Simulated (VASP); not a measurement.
# BiTe (I4/mmm) in VASP: a series of runs

BiTe is run at these levels: r2SCAN; tasks: single point.

Everything below comes from runs of VASP 6.6.1. Logs are shortened: lines on timing, memory, paths and dates and some standing lists are left out, and cuts for length are marked.

## Step 1: The cell of the first run

Symmetry: I4/mmm, No. 139, tetragonal system. The conventional cell has a = 4.575 Å, b = 4.575 Å, c = 6.664 Å, α = 90.00°, β = 90.00°, γ = 90.00°. Bi (site symmetry 4/mmm) has 6 Te at 3.23 to 3.33 Å within 4.3 Å. Te (site symmetry 4/mmm) has 6 Bi at 3.23 to 3.33 Å within 4.3 Å.

## Step 2: Single point, r2SCAN (strain +0.000 along x and y, +0.030 along z)

Contents of POSCAR:

```
BiTe
1.0
    0.0000000000      3.2350000000      3.3320500000
    3.2350000000      0.0000000000      3.3320500000
    3.2350000000      3.2350000000      0.0000000000
Bi Te
1 1
Direct
    0.0000000000      0.0000000000      0.0000000000
    0.5000000000      0.5000000000      0.5000000000
```

Contents of INCAR.step1:

```
PREC = Accurate
ENCUT = 520
ISMEAR = 0
SIGMA = 0.15
LREAL = F
LASPH = T
NELM = 60
NBANDS = 18
GGA = PE
ALGO = Normal
EDIFF = 1E-4
LWAVE = T
LCHARG = F
```

Contents of INCAR.step2:

```
PREC = Accurate
ENCUT = 520
EDIFF = 1E-6
ISMEAR = 0
SIGMA = 0.15
LREAL = F
LASPH = T
NELM = 60
ALGO = Normal
ISIF = 2
LWAVE = F
LCHARG = F
METAGGA = R2SCAN
LMIXTAU = T
NBANDS = 18
ISTART = 1
```

Contents of KPOINTS:

```
Automatic mesh
0
Gamma
  14 14 14
```

Potentials or basis: VASP PAW PBE potentials, release 64 (Bi_d, Te).

Launch:

```sh
cat potpaw_PBE.64/Bi_d/POTCAR potpaw_PBE.64/Te/POTCAR > POTCAR
cp INCAR.step1 INCAR
mpirun -np 1 vasp_std > vasp.out
cp INCAR.step2 INCAR
mpirun -np 1 vasp_std > vasp.out
```

OUTCAR:

```text
PREC = Accurate
   ENCUT = 520
   EDIFF = 1E-6
   ISMEAR = 0
   LREAL = F
   LASPH = T
   NELM = 60
   ISIF = 2
   METAGGA = R2SCAN
   ISTART = 1

 ion  position               nearest neighbor table
   1  0.000  0.000  0.000-   2 3.23   2 3.23   2 3.23   2 3.23   2 3.33   2 3.33
   2  0.500  0.500  0.500-   1 3.23   1 3.23   1 3.23   1 3.23   1 3.33   1 3.33

  LATTYP: Found a body centered tetragonal cell.
 ALAT       =     4.5749808743
 C/A-ratio  =     1.4566399692

  Lattice vectors:

 A1 = (  -3.2350000000,   0.0000000000,   3.3320500000)
 A2 = (   3.2350000000,   0.0000000000,   3.3320500000)
 A3 = (   0.0000000000,   3.2350000000,  -3.3320500000)

Analysis of symmetry for initial positions (statically):
=====================================================================
 Subroutine PRICEL returns:
 Original cell was already a primitive cell.

 Routine SETGRP: Setting up the symmetry group for a
 body centered tetragonal supercell.

 Subroutine GETGRP returns: Found 16 space group operations
 (whereof 16 operations were pure point group operations)
 out of a pool of 16 trial point group operations.

The static configuration has the point symmetry D_4h.

Analysis of symmetry for dynamics (positions and initial velocities):
=====================================================================
 Subroutine PRICEL returns:
 Original cell was already a primitive cell.

 Routine SETGRP: Setting up the symmetry group for a
 body centered tetragonal supercell.

 Subroutine GETGRP returns: Found 16 space group operations
 (whereof 16 operations were pure point group operations)
 out of a pool of 16 trial point group operations.

The dynamic configuration has the point symmetry D_4h.

 Subroutine INISYM returns: Found 16 space group operations
 (whereof 16 operations are pure point group operations),
 and found     1 'primitive' translations

----------------------------------------------------------------------------------------

                                     Primitive cell

  volume of cell :      69.7413

  direct lattice vectors                    reciprocal lattice vectors
     0.000000000  3.235000000  3.332050000    -0.154559505  0.154559505  0.150057772
     3.235000000  0.000000000  3.332050000     0.154559505 -0.154559505  0.150057772
     3.235000000  3.235000000  0.000000000     0.154559505  0.154559505 -0.150057772

  length of vectors
[... 73 lines left out ...]
   PREC   = accura    normal or accurate (medium, high low for compatibility)
   ISTART =      1    job   : 0-new  1-cont  2-samecut
   ICHARG =      0    charge: 1-file 2-atom 10-const
   ISPIN  =      1    spin polarized calculation?
   LNONCOLLINEAR =      F non collinear calculations
   LSORBIT =      F    spin-orbit coupling
   LASPH  =      T    aspherical Exc in radial PAW
   ENCUT  =  520.0 eV  38.22 Ry    6.18 a.u.   8.63  8.63  8.51*2*pi/ulx,y,z
   NELM   =     60;   NELMIN=  2; NELMDL=  0     # of ELM steps
   EDIFF  = 0.1E-05   stopping-criterion for ELM
   LREAL  =      F    real-space projection
   EDIFFG = 0.1E-04   stopping-criterion for IOM
   NSW    =      0    number of steps for IOM
   IBRION =     -1    ionic relax: 0-MD 1-quasi-New 2-CG
   NFREE  =      0    steps in history (QN), initial steepest desc. (CG)
   ISIF   =      2    stress and relaxation
   ISYM   =      2    0-nonsym 1-usesym 2-fastsym
   POTIM  = 0.5000    time-step for ionic-motion
   TEBEG  =    0.0;   TEEND  =   0.0 temperature during run
   PSTRESS=    0.0 pullay stress
   NELECT =      21.0000    total number of electrons
   NUPDOWN=      -1.0000    fix difference up-down
   EMIN   =  10.00;   EMAX   =-10.00  energy-range for DOS
   EFERMI =   0.00;   METHOD = LEGACY
   ISMEAR =     0;   SIGMA  =   0.15  broadening in eV -4-tet -1-fermi 0-gaus
   EFERMI_NEDOS =   21; number of points for ismear=-14 and -15
   IALGO  =     38    algorithm
   IMIX   =      4    mixing-type and parameters
     AMIX     =   0.40;   BMIX     =  1.00
     AMIX_MAG =   1.60;   BMIX_MAG =  1.00
  volume/ion in A,a.u.               =      34.87       235.32
  Fermi-wavevector in a.u.,A,eV,Ry     =   1.097281  2.073561 16.381766  1.204026
  Thomas-Fermi vector in A             =   2.233638
   LORBIT       =      0    0 simple, 1 ext, 2 COOP (PROOUT), +10 PAW based schemes
   METAGGA = R2SCAN    functional components
   LHFCALC =     F    Hartree Fock is set to
   AEXX    =    0.0000 exact exchange contribution
   IVDW    =     0    specifies the selected vdW correction
   LEPSILON=     F    determine dielectric tensor
   LRPA    =     F    only Hartree local field effects (RPA)
 non-spin polarized calculation
 Gauss-broadening in eV      SIGMA  =   0.15
  energy-cutoff  :      520.00
  volume of cell :       69.74
 maximum number of plane-waves:      1903
   NGX = 17   NGY = 17   NGZ = 17

 number of electron      20.9999997 magnetization

 Free energy of the ion-electron system (eV)
  ---------------------------------------------------
  ext. energy  EPLUGINS =         0.00000000
  ---------------------------------------------------
  free energy    TOTEN  =       -84.01661517 eV

  energy without entropy =      -84.00012077  energy(sigma->0) =      -84.00836797

 E-fermi :   6.2436     XC(G=0):  -9.8597

 val. band max:        6.2412749874   @ k =  -0.2143   0.2143   0.0714
 cond. band min:       6.2706654211   @ k =  -0.2857   0.0000   0.2143
 fundamental gap:      0.0293904336
 Fermi energy:         6.2435731771

 k-point     1 :       0.0000    0.0000    0.0000
  band No.  band energies     occupation
      1     -17.6695      2.00000
      2     -17.6651      2.00000
      3     -17.6491      2.00000
      4     -17.6491      2.00000
      5     -17.6477      2.00000
      6      -7.7151      2.00000
[... 481 lines left out ...]
      5     -17.6454      2.00000
      6      -7.0996      2.00000
[... 10 lines left out ...]
     17      14.7280      0.00000
     18      14.8096      0.00000

 [... further k-points ...]
[... 5 lines left out ...]
  --------------------------------------------------------------------------------------
  -------------------------------------------------------------------------------------
  Total       -0.3091592     -0.3091592     -1.1841491      0.0000000      0.0000000      0.0000000
  in kB       -7.1023603     -7.1023603    -27.2036314      0.0000000      0.0000000      0.0000000
  external PRESSURE =     -13.8027840 kB  Pullay stress =       0.0000000 kB

 VOLUME and BASIS-vectors are now :
 -----------------------------------------------------------------------------
  energy-cutoff  :      520.00
  volume of cell :       69.74
      direct lattice vectors                 reciprocal lattice vectors
     0.000000000  3.235000000  3.332050000    -0.154559505  0.154559505  0.150057772
     3.235000000  0.000000000  3.332050000     0.154559505 -0.154559505  0.150057772
     3.235000000  3.235000000  0.000000000     0.154559505  0.154559505 -0.150057772

 POSITION                                       TOTAL-FORCE (eV/Angst)
 -----------------------------------------------------------------------------------
      0.00000      0.00000      0.00000         0.000000      0.000000      0.000000
      3.23500      3.23500      3.33205        -0.000000     -0.000000     -0.000000
 -----------------------------------------------------------------------------------
    total drift:                               -0.000000      0.000000      0.000000

  FREE ENERGIE OF THE ION-ELECTRON SYSTEM (eV)
  ---------------------------------------------------
  free  energy   TOTEN  =       -84.0166151727 eV

  energy  without entropy=      -84.0001207746  energy(sigma->0) =      -84.00836797
```

OUTCAR.step1:

```text
PREC = Accurate
   ENCUT = 520
   ISMEAR = 0
   LREAL = F
   LASPH = T
[... 725 lines left out ...]
 -----------------------------------------------------------------------------------
      0.00000      0.00000      0.00000        -0.000000     -0.000000     -0.000000
      3.23500      3.23500      3.33205         0.000000      0.000000      0.000000
 -----------------------------------------------------------------------------------
    total drift:                               -0.000000      0.000000      0.000000

  FREE ENERGIE OF THE ION-ELECTRON SYSTEM (eV)
  ---------------------------------------------------
  free  energy   TOTEN  =        -7.1712391777 eV

  energy  without entropy=       -7.1545567665  energy(sigma->0) =       -7.16289797
```

OSZICAR.step1:

```text
N       E                     dE             d eps       ncg     rms          rms(c)
DAV:   1     0.157716341317E+03    0.15772E+03   -0.98020E+03  8784   0.111E+03
DAV:   2     0.482210669476E+01   -0.15289E+03   -0.14888E+03  9372   0.302E+02
DAV:   3    -0.685489437265E+01   -0.11677E+02   -0.11561E+02 10688   0.887E+01
DAV:   4    -0.718504406778E+01   -0.33015E+00   -0.32956E+00 10852   0.160E+01
DAV:   5    -0.719907311014E+01   -0.14029E-01   -0.14028E-01 12188   0.311E+00    0.608E+00
DAV:   6    -0.716675618621E+01    0.32317E-01   -0.11403E-01 12582   0.200E+00    0.374E+00
DAV:   7    -0.717107524238E+01   -0.43191E-02   -0.27487E-02  9836   0.836E-01    0.678E-01
DAV:   8    -0.717110158948E+01   -0.26347E-04   -0.38815E-03 10988   0.416E-01    0.113E-01
DAV:   9    -0.717123812913E+01   -0.13654E-03   -0.40411E-04  9928   0.122E-01    0.447E-02
DAV:  10    -0.717123917767E+01   -0.10485E-05   -0.12871E-05  5118   0.244E-02
   1 F= -.71712392E+01 E0= -.71628980E+01  d E =-.166824E-01
```

It took 8 min on 1 thread of Intel Xeon 6975P-C (Granite Rapids), shared host; peak memory 0.44 GiB.

What came out:

| Quantity | Value |
| --- | --- |
| Free energy | -84.0166 eV |
| Pressure | -1.4 GPa |
| Band gap on the k mesh | zero (an odd number of electrons rules out a gap without spin polarisation) |

Levels at points of the mesh, in eV from the Fermi level:
| k point | band 7 | band 8 | band 9 | band 10 | band 11 | band 12 | band 13 | band 14 |
| --- | --- | --- | --- | --- | --- | --- | --- | --- |
| (0.00, 0.00, 0.00) | -8.43 | -2.86 | -2.86 | -2.47 | 1.72 | 2.40 | 2.40 | 4.90 |
| (0.50, 0.00, 0.00) | -11.64 | -2.09 | -2.04 | -1.64 | -0.78 | -0.62 | -0.60 | 7.75 |
| (0.50, 0.50, 0.00) | -10.10 | -5.69 | -4.14 | -4.14 | 2.65 | 3.69 | 3.69 | 4.71 |
| (0.50, 0.00, 0.50) | -10.43 | -5.81 | -4.37 | -3.99 | 2.59 | 3.22 | 3.94 | 5.17 |

Caveat: the cell differs from its parent crystal (strain +0.000 along x and y, +0.030 along z); the PAW data sets were made with another functional, which shifts forces and pressure a little; spin-orbit coupling is left out, which moves the levels of the heavy elements; an odd number of electrons without spin polarisation forces a metal; a magnetic or distorted state may lie lower.

## Step 3: Single point, r2SCAN (strain +0.015 along x and y, +0.000 along z)

Contents of POSCAR:

```
BiTe
1.0
    0.0000000000      3.2835250000      3.2350000000
    3.2835250000      0.0000000000      3.2350000000
    3.2835250000      3.2835250000      0.0000000000
Bi Te
1 1
Direct
    0.0000000000      0.0000000000      0.0000000000
    0.5000000000      0.5000000000      0.5000000000
```

Contents of INCAR.step1:

```
ALGO = Normal
EDIFF = 1E-4
ENCUT = 520
GGA = PE
ISMEAR = 0
LASPH = T
LCHARG = F
LREAL = F
LWAVE = T
NBANDS = 18
NELM = 60
PREC = Accurate
SIGMA = 0.15
```

Contents of INCAR.step2:

```
ALGO = Normal
EDIFF = 1E-6
ENCUT = 520
ISIF = 2
ISMEAR = 0
ISTART = 1
LASPH = T
LCHARG = F
LMIXTAU = T
LREAL = F
LWAVE = F
METAGGA = R2SCAN
NBANDS = 18
NELM = 60
PREC = Accurate
SIGMA = 0.15
```

Contents of KPOINTS:

```
k-points
0
Gamma
  14 14 14
```

Potentials or basis: VASP PAW PBE potentials, release 64 (Bi_d, Te).

Launch:

```sh
cat potpaw_PBE.64/Bi_d/POTCAR potpaw_PBE.64/Te/POTCAR > POTCAR
cp INCAR.step1 INCAR
mpirun -np 1 vasp_std > vasp.out
cp INCAR.step2 INCAR
mpirun -np 1 vasp_std > vasp.out
```

It took 6.7 min on 1 thread of Intel Xeon 6975P-C (Granite Rapids), shared host; peak memory 0.44 GiB.

It converged, with:

* Free energy: -84.0228 eV
* Pressure: -1.4 GPa
* Band gap on the k mesh: zero (an odd number of electrons rules out a gap without spin polarisation)

Stress tensor (GPa, compression positive):
```
-1.82  0.00  0.00
 0.00 -1.82  0.00
 0.00  0.00 -0.67
```

Levels at points of the mesh, in eV from the Fermi level:
| k point | band 7 | band 8 | band 9 | band 10 | band 11 | band 12 | band 13 | band 14 |
| --- | --- | --- | --- | --- | --- | --- | --- | --- |
| (0.00, 0.00, 0.00) | -8.44 | -2.87 | -2.67 | -2.67 | 2.05 | 2.05 | 2.40 | 5.01 |
| (0.50, 0.00, 0.00) | -11.64 | -2.08 | -2.06 | -1.66 | -0.73 | -0.68 | -0.62 | 7.74 |
| (0.50, 0.50, 0.00) | -10.44 | -5.81 | -4.18 | -4.18 | 2.58 | 3.57 | 3.57 | 5.16 |
| (0.50, 0.00, 0.50) | -10.27 | -5.76 | -4.26 | -4.07 | 2.61 | 3.44 | 3.81 | 4.92 |

Caveat: the cell differs from its parent crystal (strain +0.015 along x and y, +0.000 along z); the PAW data sets were made with another functional, which shifts forces and pressure a little; spin-orbit coupling is left out, which moves the levels of the heavy elements; an odd number of electrons without spin polarisation forces a metal; a magnetic or distorted state may lie lower.

The gap in the log of VASP goes by the Fermi energy; the results here count the filled bands.